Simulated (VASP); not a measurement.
Write the native input for VASP 6.6.1 that does the following.

| Quantity | Value |
| --- | --- |
| Task | single point |
| Functional | LDA |
| Potentials or basis | VASP PAW LDA potentials, release 64 (Ti_sv) |
| Cutoff | 520 eV |
| k mesh | 14 × 9 × 1 |
| Occupations | fermi-dirac, width 0.1 eV |
| Spin | no spin polarisation |
| Dipole correction | yes |
| Further INCAR settings | ALGO = Normal; EDIFF = 1e-07; NBANDS = 45 |

The structure of Ti lies in POSCAR:

```
Ti
1.0
    2.8642820353      0.0000000000      0.0000000000
    0.0000000000      4.5377959650      0.0000000000
    0.0000000000      0.0000000000     21.7879000000
Ti
6
Direct
    0.7500000000      0.7500000000      0.3709971668
    0.2500000000      0.2500000000      0.4094118821
    0.2500000000      0.7500000000      0.4784473556
    0.7500000000      0.2500000000      0.5215526485
    0.7500000000      0.7500000000      0.5905881168
    0.2500000000      0.2500000000      0.6290028302
```

These files were run (other wordings do the same):

INCAR

```
SYSTEM = Ti
PREC = Accurate
ENCUT = 520
EDIFF = 1E-7
ISMEAR = -1
SIGMA = 0.1
LREAL = .FALSE.
LASPH = .TRUE.
NELM = 60
ALGO = Normal
ISIF = 2
LWAVE = .FALSE.
LCHARG = .FALSE.
LDIPOL = .TRUE.
IDIPOL = 3
DIPOL = 0.5 0.5 0.500
NBANDS = 45
```

KPOINTS

```
regular mesh
0
G
  14 9 1
  0 0 0
```

Potentials or basis: VASP PAW LDA potentials, release 64 (Ti_sv).

Run with:

```bash
$ cat potpaw_LDA.64/Ti_sv/POTCAR > POTCAR
$ mpirun -np 1 vasp_std > vasp.out
```

Results of the run:

```yaml
Largest_force: 0.008 eV/Å
Band_gap_on_the_k_mesh: zero (band 36 reaches 0.73 eV, above the bottom of band 37 at 0.32 eV)
```

It took 16 min on 1 thread of AMD EPYC 7R43 64-Core Processor (Zen 3), with other jobs on the host, peak memory 0.49 GiB.
